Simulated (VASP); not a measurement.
# AlNi (Pm-3m) in VASP: single point with PBE

Aim: the single point of AlNi with PBE.

Everything below comes from runs of VASP 6.6.1. Logs are shortened: lines on timing, memory, paths and dates and some standing lists are left out, and cuts for length are marked.

## 1. The cell of the first run

The structure is cubic, space group Pm-3m (No. 221). The conventional cell has a = 2.881 Å, b = 2.881 Å, c = 2.881 Å, α = 90.00°, β = 90.00°, γ = 90.00°. Within 3.3 Å of Al (site symmetry m-3m) lie 8 Ni at 2.50 Å and 6 Al at 2.88 Å. Ni (site symmetry m-3m) has 8 Al at 2.50 Å and 6 Ni at 2.88 Å within 3.3 Å.

## 2. Single point, PBE, collinear spin, ferromagnetic start

Input file INCAR:

```
SYSTEM = AlNi
PREC     = Accurate       ! precision mode
ENCUT    = 600            ! plane-wave cutoff, eV
EDIFF    = 1E-6           ! SCF threshold, eV
ISMEAR   = 0              ! smearing method
SIGMA    = 0.05           ! smearing width, eV
LREAL    = .FALSE.        ! projectors in reciprocal space
LASPH    = .TRUE.         ! aspherical terms in the spheres
NELM     = 200            ! most SCF steps
ALGO     = Normal         ! electronic algorithm
ISIF     = 2              ! what is computed and relaxed
LWAVE    = .FALSE.        ! write WAVECAR
LCHARG   = .FALSE.        ! write CHGCAR
ISPIN    = 2              ! spin polarisation
MAGMOM   = 0 0.8          ! initial moments
LORBIT   = 11             ! projections on sites
LMAXMIX  = 4              ! l up to which the mixer works
GGA      = PE             ! functional
NBANDS   = 18             ! bands
GGA_COMPAT= .FALSE.
```

Input file KPOINTS:

```
Automatic mesh
0
G
  12 12 12
  0 0 0
```

Input file POSCAR:

```
AlNi
1.0
    2.8810014521      0.0000000000      0.0000000000
    0.0000000000      2.8810014521      0.0000000000
    0.0000000000      0.0000000000      2.8810014521
Al Ni
1 1
Direct
    0.0000000000      0.0000000000      0.0000000000
    0.5000000000      0.5000000000      0.5000000000
```

Potentials or basis: VASP PAW PBE potentials, release 64 (Al, Ni).

The run is started by

```sh
> cat potpaw_PBE.64/Al/POTCAR potpaw_PBE.64/Ni/POTCAR > POTCAR
> mpirun -np 1 vasp_std > vasp.out
```

OUTCAR:

```text
SYSTEM = AlNi
   PREC = Accurate
   ENCUT = 600
   EDIFF = 1E-6
   ISMEAR = 0
   LREAL = .FALSE.
   LASPH = .TRUE.
   NELM = 200
   ISIF = 2
   ISPIN = 2
   LORBIT = 11
   GGA = PE

 ion  position               nearest neighbor table
   1  0.000  0.000  0.000-   2 2.50   2 2.50   2 2.50   2 2.50   2 2.50   2 2.50   2 2.50   2 2.50

   2  0.500  0.500  0.500-   1 2.50   1 2.50   1 2.50   1 2.50   1 2.50   1 2.50   1 2.50   1 2.50

  LATTYP: Found a simple cubic cell.
 ALAT       =     2.8810014521

  Lattice vectors:

 A1 = (   2.8810014521,   0.0000000000,   0.0000000000)
 A2 = (   0.0000000000,   2.8810014521,   0.0000000000)
 A3 = (   0.0000000000,   0.0000000000,   2.8810014521)

Analysis of symmetry for initial positions (statically):
=====================================================================
 Subroutine PRICEL returns:
 Original cell was already a primitive cell.

 Routine SETGRP: Setting up the symmetry group for a
 simple cubic supercell.

 Subroutine GETGRP returns: Found 48 space group operations
 (whereof 48 operations were pure point group operations)
 out of a pool of 48 trial point group operations.

The static configuration has the point symmetry O_h .

Analysis of symmetry for dynamics (positions and initial velocities):
=====================================================================
 Subroutine PRICEL returns:
 Original cell was already a primitive cell.

 Routine SETGRP: Setting up the symmetry group for a
 simple cubic supercell.

 Subroutine GETGRP returns: Found 48 space group operations
 (whereof 48 operations were pure point group operations)
 out of a pool of 48 trial point group operations.

The dynamic configuration has the point symmetry O_h .

Analysis of structural, dynamic, and magnetic symmetry:
=====================================================================
 Subroutine PRICEL returns:
 Original cell was already a primitive cell.

 Routine SETGRP: Setting up the symmetry group for a
 simple cubic supercell.

 Subroutine GETGRP returns: Found 48 space group operations
 (whereof 48 operations were pure point group operations)
 out of a pool of 48 trial point group operations.

The overall configuration has the point symmetry O_h .

 Subroutine INISYM returns: Found 48 space group operations
 (whereof 48 operations are pure point group operations),
 and found     1 'primitive' translations

----------------------------------------------------------------------------------------

                                     Primitive cell

  volume of cell :      23.9128

  direct lattice vectors                    reciprocal lattice vectors
     2.881001452  0.000000000  0.000000000     0.347101526  0.000000000  0.000000000
     0.000000000  2.881001452  0.000000000     0.000000000  0.347101526  0.000000000
     0.000000000  0.000000000  2.881001452     0.000000000  0.000000000  0.347101526

  length of vectors
     2.881001452  2.881001452  2.881001452     0.347101526  0.347101526  0.347101526

  position of ions in fractional coordinates (direct lattice)
     0.000000000  0.000000000  0.000000000
     0.500000000  0.500000000  0.500000000

  ion indices of the primitive-cell ions
   primitive index   ion index
                 1           1
                 2           2

----------------------------------------------------------------------------------------

 KPOINTS: Automatic mesh

Automatic generation of k-mesh.
 Grid dimensions read from file:
 generate k-points for:   12   12   12

 Generating k-lattice:

  Cartesian coordinates                     Fractional coordinates (reciprocal lattice)
     0.028925127  0.000000000  0.000000000     0.083333333  0.000000000  0.000000000
     0.000000000  0.028925127  0.000000000     0.000000000  0.083333333  0.000000000
     0.000000000  0.000000000  0.028925127     0.000000000  0.000000000  0.083333333

  Length of vectors
     0.028925127  0.028925127  0.028925127

  Shift w.r.t. Gamma in fractional coordinates (k-lattice)
     0.000000000  0.000000000  0.000000000

 Subroutine IBZKPT returns following result:
 ===========================================

 Found     84 irreducible k-points:

 Following reciprocal coordinates:
            Coordinates               Weight
  0.000000  0.000000  0.000000      1.000000
  0.083333  0.000000  0.000000      6.000000
  0.166667  0.000000  0.000000      6.000000
  0.250000  0.000000  0.000000      6.000000
  0.333333  0.000000  0.000000      6.000000
  0.416667  0.000000  0.000000      6.000000
[... 16 lines left out ...]
  0.333333  0.333333  0.000000     12.000000
  0.416667  0.333333  0.000000     24.000000
 [... further k-points ...]
   k-points           NKPTS =     84   k-points in BZ     NKDIM =     84   number of bands    NBANDS=     18
   number of dos      NEDOS =    301   number of ions     NIONS =      2
   total plane-waves  NPLWV =  13824
   dimension x,y,z NGX =    24 NGY =   24 NGZ =   24
   dimension x,y,z NGXF=    48 NGYF=   48 NGZF=   48
   ions per type =               1   1
   NGX,Y,Z   is equivalent  to a cutoff of  13.85, 13.85, 13.85 a.u.
   NGXF,Y,Z  is equivalent  to a cutoff of  27.70, 27.70, 27.70 a.u.
 SYSTEM =  AlNi
   PREC   = accura    normal or accurate (medium, high low for compatibility)
   ISTART =      0    job   : 0-new  1-cont  2-samecut
   ICHARG =      2    charge: 1-file 2-atom 10-const
   ISPIN  =      2    spin polarized calculation?
   LNONCOLLINEAR =      F non collinear calculations
   LSORBIT =      F    spin-orbit coupling
   LASPH  =      T    aspherical Exc in radial PAW
   ENCUT  =  600.0 eV  44.10 Ry    6.64 a.u.   5.75  5.75  5.75*2*pi/ulx,y,z
   NELM   =    200;   NELMIN=  2; NELMDL= -5     # of ELM steps
   EDIFF  = 0.1E-05   stopping-criterion for ELM
   LREAL  =      F    real-space projection
   EDIFFG = 0.1E-04   stopping-criterion for IOM
   NSW    =      0    number of steps for IOM
   IBRION =     -1    ionic relax: 0-MD 1-quasi-New 2-CG
   NFREE  =      0    steps in history (QN), initial steepest desc. (CG)
   ISIF   =      2    stress and relaxation
   ISYM   =      2    0-nonsym 1-usesym 2-fastsym
   POTIM  = 0.5000    time-step for ionic-motion
   TEBEG  =    0.0;   TEEND  =   0.0 temperature during run
   PSTRESS=    0.0 pullay stress
   NELECT =      13.0000    total number of electrons
   NUPDOWN=      -1.0000    fix difference up-down
   EMIN   =  10.00;   EMAX   =-10.00  energy-range for DOS
   EFERMI =   0.00;   METHOD = LEGACY
   ISMEAR =     0;   SIGMA  =   0.05  broadening in eV -4-tet -1-fermi 0-gaus
   EFERMI_NEDOS =   21; number of points for ismear=-14 and -15
   IALGO  =     38    algorithm
   IMIX   =      4    mixing-type and parameters
     AMIX     =   0.40;   BMIX     =  1.00
     AMIX_MAG =   1.60;   BMIX_MAG =  1.00
  volume/ion in A,a.u.               =      11.96        80.69
  Fermi-wavevector in a.u.,A,eV,Ry     =   1.336121  2.524903 24.289385  1.785219
  Thomas-Fermi vector in A             =   2.464772
   LORBIT       =     11    0 simple, 1 ext, 2 COOP (PROOUT), +10 PAW based schemes
   GGA     = PE    functional components
   LHFCALC =     F    Hartree Fock is set to
   AEXX    =    0.0000 exact exchange contribution
   IVDW    =     0    specifies the selected vdW correction
   LEPSILON=     F    determine dielectric tensor
   LRPA    =     F    only Hartree local field effects (RPA)
 spin polarized calculation
 Gauss-broadening in eV      SIGMA  =   0.05
  energy-cutoff  :      600.00
  volume of cell :       23.91
 maximum number of plane-waves:       840
 NGX is ok and might be reduce to    24

 number of electron      13.0000015 magnetization      -0.0002840

 number of electron      13.0000015 magnetization       0.0002546

 Free energy of the ion-electron system (eV)
  ---------------------------------------------------
  ext. energy  EPLUGINS =         0.00000000
  ---------------------------------------------------
  free energy    TOTEN  =       -10.53497122 eV

  energy without entropy =      -10.53388190  energy(sigma->0) =      -10.53442656

 E-fermi :  10.0671     XC(G=0): -12.0481

 val. band max:       10.0656244182   @ k =   0.3333   0.1667   0.0000
 cond. band min:      10.0703882861   @ k =   0.5000   0.4167   0.3333
 fundamental gap:      0.0047638679
 Fermi energy:        10.0671138435

 spin component 1

 k-point     1 :       0.0000    0.0000    0.0000
  band No.  band energies     occupation
      1      -1.1120      1.00000
      2       6.8016      1.00000
      3       6.8016      1.00000
      4       8.4866      1.00000
      5       8.4866      1.00000
      6       8.4866      1.00000
[... 10 lines left out ...]
     17      33.3674      0.00000
     18      33.3674      0.00000
[... 463 lines left out ...]
 k-point    24 :       0.4167    0.3333    0.0000
  band No.  band energies     occupation
      1       3.5589      1.00000
      2       5.6855      1.00000
      3       7.1633      1.00000
      4       7.6287      1.00000
      5       7.9478      1.00000
      6       8.0896      1.00000
[... 10 lines left out ...]
     17      31.8824      0.00000
     18      34.5302      0.00000

 [... further k-points ...]

 spin component 2

 k-point     1 :       0.0000    0.0000    0.0000
  band No.  band energies     occupation
      1      -1.1120      1.00000
      2       6.8017      1.00000
      3       6.8017      1.00000
      4       8.4867      1.00000
      5       8.4867      1.00000
      6       8.4867      1.00000
[... 10 lines left out ...]
     17      33.3673      0.00000
     18      33.3673      0.00000
[... 463 lines left out ...]
 k-point    24 :       0.4167    0.3333    0.0000
  band No.  band energies     occupation
      1       3.5588      1.00000
      2       5.6855      1.00000
      3       7.1633      1.00000
      4       7.6288      1.00000
      5       7.9479      1.00000
      6       8.0897      1.00000
[... 10 lines left out ...]
     17      31.8823      0.00000
     18      34.5302      0.00000

 [... further k-points ...]

------------------------ aborting loop because EDIFF is reached ----------------------------------------

  FORCE on cell =-STRESS in cart. coord.  units (eV):
  Direction    XX          YY          ZZ          XY          YZ          ZX
  --------------------------------------------------------------------------------------
  -------------------------------------------------------------------------------------
  Total        0.3057434      0.3057434      0.3057434      0.0000000      0.0000000     -0.0000000
  in kB       20.4850573     20.4850573     20.4850573      0.0000000      0.0000000     -0.0000000
  external PRESSURE =      20.4850573 kB  Pullay stress =       0.0000000 kB

 VOLUME and BASIS-vectors are now :
 -----------------------------------------------------------------------------
  energy-cutoff  :      600.00
  volume of cell :       23.91
      direct lattice vectors                 reciprocal lattice vectors
     2.881001452  0.000000000  0.000000000     0.347101526  0.000000000  0.000000000
     0.000000000  2.881001452  0.000000000     0.000000000  0.347101526  0.000000000
     0.000000000  0.000000000  2.881001452     0.000000000  0.000000000  0.347101526

 POSITION                                       TOTAL-FORCE (eV/Angst)
 -----------------------------------------------------------------------------------
      0.00000      0.00000      0.00000         0.000000      0.000000      0.000000
      1.44050      1.44050      1.44050         0.000000      0.000000      0.000000
 -----------------------------------------------------------------------------------
    total drift:                                0.000000      0.000000     -0.000000

  FREE ENERGIE OF THE ION-ELECTRON SYSTEM (eV)
  ---------------------------------------------------
  free  energy   TOTEN  =       -10.5349712172 eV

  energy  without entropy=      -10.5338819046  energy(sigma->0) =      -10.53442656

 total charge

# of ion       s       p       d       tot
------------------------------------------
    1        0.385   0.413   0.000   0.798
    2        0.476   0.515   8.475   9.466
--------------------------------------------------
tot          0.861   0.928   8.475  10.263

 magnetization (x)

# of ion       s       p       d       tot
------------------------------------------
    1        0.000   0.000   0.000   0.000
    2       -0.000  -0.000   0.000   0.000
--------------------------------------------------
tot          0.000   0.000   0.000   0.000
```

It took 40 s on 1 thread of Intel Xeon 8481C, shared host; peak memory 0.2 GiB.

Results:

```
Free energy                                           : -10.5350 eV
Pressure                                              : 2.0 GPa
Net moment                                            : 0.00 μB per cell
Valence electrons inside the program's atomic spheres : Al 0.80; Ni 9.47
```

Levels at points of the mesh, in eV from the Fermi level:
Spin up:
```tsv
k point	band 3	band 4	band 5	band 6	band 7	band 8	band 9	band 10	band 11	band 12
(0.00, 0.00, 0.00)	-3.27	-1.58	-1.58	-1.58	5.46	5.46	5.46	8.08	8.08	13.70
(0.50, 0.00, 0.00)	-2.79	-2.28	-2.28	-1.49	-0.68	8.24	9.98	9.98	10.84	10.84
(0.50, 0.50, 0.00)	-2.93	-2.93	-2.11	-2.11	-1.05	1.44	2.43	12.23	15.09	15.09
(0.50, 0.50, 0.50)	-4.14	-1.02	-1.02	1.96	1.96	1.96	3.65	4.40	4.40	4.40
```
Spin down:
| k point | band 5 | band 6 | band 7 | band 8 | band 9 | band 10 |
| --- | --- | --- | --- | --- | --- | --- |
| (0.00, 0.00, 0.00) | -1.58 | -1.58 | 5.46 | 5.46 | 5.46 | 8.08 |
| (0.50, 0.00, 0.00) | -2.28 | -1.49 | -0.68 | 8.24 | 9.98 | 9.98 |
| (0.50, 0.50, 0.00) | -2.11 | -2.11 | -1.05 | 1.44 | 2.43 | 12.23 |
| (0.50, 0.50, 0.50) | -1.02 | 1.96 | 1.96 | 1.96 | 3.65 | 4.40 |

Caveat: the moments typed at the start vanished in this run.
